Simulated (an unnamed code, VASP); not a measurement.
# One calculation of Be2H3, two programs

File INCAR:

```
SYSTEM = Be2H3
ALGO     = Normal         ! electronic algorithm
EDIFF    = 1E-6           ! SCF threshold, eV
EDIFFG   = -0.04          ! ionic threshold
ENCUT    = 600            ! plane-wave cutoff, eV
GGA      = PE             ! functional
IBRION   = 2              ! ionic algorithm
ISIF     = 3              ! what is computed and relaxed
ISMEAR   = 0              ! smearing method
LASPH    = .True.         ! aspherical terms in the spheres
LCHARG   = .False.        ! write CHGCAR
LREAL    = .False.        ! projectors in reciprocal space
LWAVE    = .False.        ! write WAVECAR
NELM     = 80             ! most SCF steps
NSW      = 90             ! ionic steps
PREC     = Accurate       ! precision mode
SIGMA    = 0.1            ! smearing width, eV
```

File KPOINTS:

```
k-points
0
Gamma
  6 6 6
  0 0 0
```

File POSCAR:

```
Be2H3
1.0
    0.0000000000      2.7089368900      2.7089368900
    2.7089368900      0.0000000000      2.7089368900
    2.7089368900      2.7089368900      0.0000000000
Be H
4 6
Direct
    0.1250000000      0.1250000000      0.1250000000
    0.1250000000      0.1250000000      0.6250000000
    0.1250000000      0.6250000000      0.1250000000
    0.6250000000      0.1250000000      0.1250000000
    0.6250000000      0.6250000000      0.6250000000
    0.6250000000      0.6250000000      0.1250000000
    0.6250000000      0.1250000000      0.6250000000
    0.1250000000      0.6250000000      0.6250000000
    0.7500000000      0.7500000000      0.7500000000
    0.5000000000      0.5000000000      0.5000000000
```

Input for the unnamed code:

```yaml
crystal:
  lattice:
    - [0.0, 2.70893689, 2.70893689]
    - [2.70893689, 0.0, 2.70893689]
    - [2.70893689, 2.70893689, 0.0]
  atoms:
    - { symbol: Be, position: [0.125, 0.125, 0.125] }
    - { symbol: Be, position: [0.125, 0.125, 0.625] }
    - { symbol: Be, position: [0.125, 0.625, 0.125] }
    - { symbol: Be, position: [0.625, 0.125, 0.125] }
    - { symbol: H, position: [0.625, 0.625, 0.625] }
    - { symbol: H, position: [0.625, 0.625, 0.125] }
    - { symbol: H, position: [0.625, 0.125, 0.625] }
    - { symbol: H, position: [0.125, 0.625, 0.625] }
    - { symbol: H, position: [0.75, 0.75, 0.75] }
    - { symbol: H, position: [0.5, 0.5, 0.5] }
basis:
  ecutwfc: 420
kpoints:
  mp_grid: { grid: [6, 6, 6] }
hamiltonian:
  xc: pbe
scf:
  occupations: { method: gaussian, width: 0.1 }
  lower_state_search: "off"
output:
  forces: true
  stress: true
  eigenvalues: true
relax:
  adjacent_minimum: "off"
  f_tol: 0.04
  max_steps: 70
  cell: { stress_tol: 0.4 }
```

Alike in both runs: task relaxation of cell and atoms; functional PBE; k mesh 6 × 6 × 6; occupations gaussian, width 0.1 eV; no spin polarisation.

```csv
,VASP,unnamed code
version,VASP 6.6.1,unnamed code
potentials or method,"VASP PAW PBE potentials, release 64 (Be, H), cutoff 600 eV","scalar-relativistic, plane waves, PAW"
valence electrons in the cell,14,14
```

|  | VASP | unnamed code | unnamed code less VASP |
| --- | --- | --- | --- |
| gap on the k mesh at the Fermi level, each at its own relaxed structure (eV) | none | none | - |
| relaxed volume (Å³/atom) | 5.60 | 5.63 | +0.032 |
| relaxed cell length with the largest relative difference (Å) | 4.294 | 4.303 | +0.0082 |

A gap of «none» marks a metal or a gap that the smearing closes.

Noted on VASP's run: the volume moved by over 15 %.

Time and hardware:

- unnamed code: 6.7 s of wall time on 1 thread of an Arm Neoverse V2, started by `dft run input.yaml --threads 1 --pin off --max-ram 2560MiB --backend cpu --events-out ev --progress --plain --runs-dir out`.

Each run was timed once on a host shared with other jobs, which can slow it. The unnamed code's time covers its whole relaxation, of 8 steps. The unnamed code was a development build.
